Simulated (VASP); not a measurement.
Here is a VASP 6.6.1 calculation.

The input INCAR:

```
PREC = Accurate
ENCUT = 600
EDIFF = 1E-7
ISMEAR = 0
SIGMA = 0.2
LREAL = F
LASPH = T
NELM = 200
ALGO = Normal
ISIF = 3
LWAVE = F
LCHARG = F
GGA = PE
IBRION = 2
NSW = 36
EDIFFG = -0.08
GGA_COMPAT = F
NELMIN = 4
LMAXMIX = 6
```

KPOINTS

```
Automatic mesh
0
Gamma
  6 6 6
```

Contents of POSCAR:

```
LaBe2
1.0
    4.0339760200      0.0000000000      0.0000000000
   -2.0169880100      3.4935257100      0.0000000000
    0.0000000000      0.0000000000      3.1598842600
La Be
1 2
Direct
    0.0000000000      0.0000000000      0.5000000000
    0.3333333300      0.6666666700      0.5000000000
    0.6666666700      0.3333333300      0.5000000000
```

Potentials or basis: VASP PAW PBE potentials, release 64 (La, Be).

Run with:

```console
$ cat potpaw_PBE.64/La/POTCAR potpaw_PBE.64/Be/POTCAR > POTCAR
$ mpirun -np 1 vasp_std > vasp.out
```

Question: What does it give for the space group after relaxing (to 0.1 Å)?

Answer: P6/mmm (No. 191).

Question: Predict the relaxed cell.

Answer: a = 4.813 Å, b = 4.813 Å, c = 3.222 Å, α = 90.00°, β = 90.00°, γ = 120.00°.

Question: Estimate the band gap on the k mesh.

Answer: Zero (an odd number of electrons rules out a gap without spin polarisation).

Step by step:
| step | energy change (eV) | largest force (eV/Å) | pressure (GPa) | volume (Å³) |
| --- | --- | --- | --- | --- |
| 1 | 0.0000 | 0.0000 | 36.34 | 44.53 |
| 2 | -2.3263 | 0.0000 | -3.77 | 68.81 |
| 3 | -2.4432 | 0.0000 | 0.93 | 62.39 |
| 4 | -2.4446 | 0.0000 | 0.29 | 63.08 |
| 5 | -2.4471 | 0.0000 | 0.14 | 63.53 |
| 6 | -2.4493 | 0.0000 | -0.19 | 64.62 |

Caveat: the volume moved by over 15 % at a fixed basis, so the end points are rough; spin-orbit coupling is left out, which moves the levels of the heavy elements.

The PBE cell relaxation behind this (3 atoms in its input) took 93 s of wall time on one MPI rank of Intel Xeon 8481C. The host was shared, so the time is rough.
